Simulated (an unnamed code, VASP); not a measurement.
**Ta2SbN: VASP beside the unnamed code**

```
CELL_PARAMETERS angstrom
1.69318 0.97756 5.52991
-1.69318 0.97756 5.52991
0.00000 -1.95512 5.52991
ATOMIC_POSITIONS crystal
Ta 0.25000 0.25000 0.25000
Ta 0.75000 0.75000 0.75000
Sb 0.50000 0.50000 0.50000
N 0.00000 0.00000 0.00000
```

Alike in both runs: task single point; functional PBE; k mesh 6 × 6 × 6; occupations gaussian, width 0.1 eV; no spin polarisation.

|  | VASP | unnamed code |
| --- | --- | --- |
| version | VASP 6.6.1 | unnamed code |
| potentials or method | VASP PAW PBE potentials, release 64 (Ta_pv, Sb, N) | scalar-relativistic, plane waves, PAW |
| plane-wave cutoff (eV) | 520 | 420 |
| valence electrons in the cell | 32 | 46 |

|  | VASP | unnamed code | unnamed code less VASP |
| --- | --- | --- | --- |
| gap on the k mesh at the Fermi level (eV) | none | none | - |
| rms of the force components (eV/Å) | 4.276 | 4.276 | +0.0003 |

Atom by atom the forces differ by 0.000 eV/Å (rms over components). A gap of «none» marks a metal or a gap that the smearing closes. VASP's potentials hold 32 valence electrons a cell and the unnamed code's 46, so a difference there can come from the potentials and not from the codes.

The k mesh is coarse, so the values compare programs but aren't converged. Spin-orbit coupling is off throughout.
